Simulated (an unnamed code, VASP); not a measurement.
# Al2Cu: VASP beside the unnamed code

The input INCAR:

```
PREC     = Accurate       # precision mode
ENCUT    = 520            # plane-wave cutoff, eV
EDIFF    = 1E-6           # SCF threshold, eV
ISMEAR   = 0              # smearing method
SIGMA    = 0.15           # smearing width, eV
LREAL    = False          # projectors in reciprocal space
LASPH    = True           # aspherical terms in the spheres
NELM     = 100            # most SCF steps
ALGO     = Fast           # electronic algorithm
ISIF     = 2              # what is computed and relaxed
LWAVE    = False          # write WAVECAR
LCHARG   = True           # write CHGCAR
GGA      = CA             # functional
LELF     = True           # ELF
LVHAR    = True         
NBANDS   = 26             # bands
```

The input KPOINTS:

```
Automatic mesh
0
Gamma
  10 10 10
```

The input POSCAR:

```
Al2Cu
1.0
   -2.9660863797      2.9660863797      2.3929504194
    2.9660863797     -2.9660863797      2.3929504194
    2.9660863797      2.9660863797     -2.3929504194
Al Cu
4 2
Direct
    0.1595950106      0.6595950106      0.8191900212
    0.6595950106      0.8404049894      0.5000000000
    0.8404049894      0.3404049894      0.1808099788
    0.3404049894      0.1595950106      0.5000000000
    0.7500000000      0.7500000000      0.0000000000
    0.2500000000      0.2500000000      0.0000000000
```

Input for the unnamed code:

```yaml
crystal:
  lattice:
    - [-2.9660863797, 2.9660863797, 2.3929504194]
    - [2.9660863797, -2.9660863797, 2.3929504194]
    - [2.9660863797, 2.9660863797, -2.3929504194]
  atoms:
    - { symbol: Al, position: [0.1595950106, 0.6595950106, 0.8191900212] }
    - { symbol: Al, position: [0.6595950106, 0.8404049894, 0.5] }
    - { symbol: Al, position: [0.8404049894, 0.3404049894, 0.1808099788] }
    - { symbol: Al, position: [0.3404049894, 0.1595950106, 0.5] }
    - { symbol: Cu, position: [0.75, 0.75, 0.0] }
    - { symbol: Cu, position: [0.25, 0.25, 0.0] }
basis:
  ecutwfc: 420
kpoints:
  mp_grid: { grid: [10, 10, 10] }
hamiltonian:
  xc: lda
scf:
  occupations: { method: gaussian, width: 0.15 }
output:
  forces: true
  stress: true
  eigenvalues: true
```

Alike in both runs: task single point; functional LDA; k mesh 10 × 10 × 10; occupations gaussian, width 0.15 eV; no spin polarisation.

|  | VASP | unnamed code |
| --- | --- | --- |
| version | VASP 6.6.1 | unnamed code |
| potentials or method | VASP PAW LDA potentials, release 64 (Al, Cu) | scalar-relativistic, plane waves, PAW |
| plane-wave cutoff (eV) | 520 | 420 |
| valence electrons in the cell | 34 | 50 |

The unnamed code gave:

| Quantity | Value |
| --- | --- |
| gap on the k mesh at the Fermi level (eV) | none |
| pressure (GPa) | 0.0 |
| traceless stress, the component that is largest in VASP (GPa) | -0.10 |

Task: What did VASP give for the same quantities?

Result: gap on the k mesh at the Fermi level (eV): none; pressure (GPa): 0.4; traceless stress, the component that is largest in VASP (GPa): -0.11.

LDA's correlation is that of Perdew and Zunger in VASP and of Perdew and Wang (1992) in the unnamed code. A gap of «none» marks a metal or a gap that the smearing closes. VASP's potentials hold 34 valence electrons a cell and the unnamed code's 50, so a difference there can come from the potentials and not from the codes.

Cost of the runs:

- unnamed code: 6.8 s of wall time on 2 threads of an Intel Xeon Platinum 8259CL (Skylake/Cascade Lake), started by `dft run input.yaml --threads 2 --pin off --max-ram 5120MiB --backend cpu --events-out ev --progress --plain --runs-dir out`.

Each run was timed once on a shared host, so it is rough. A time includes anything else that the run computed. The unnamed code was a development build.
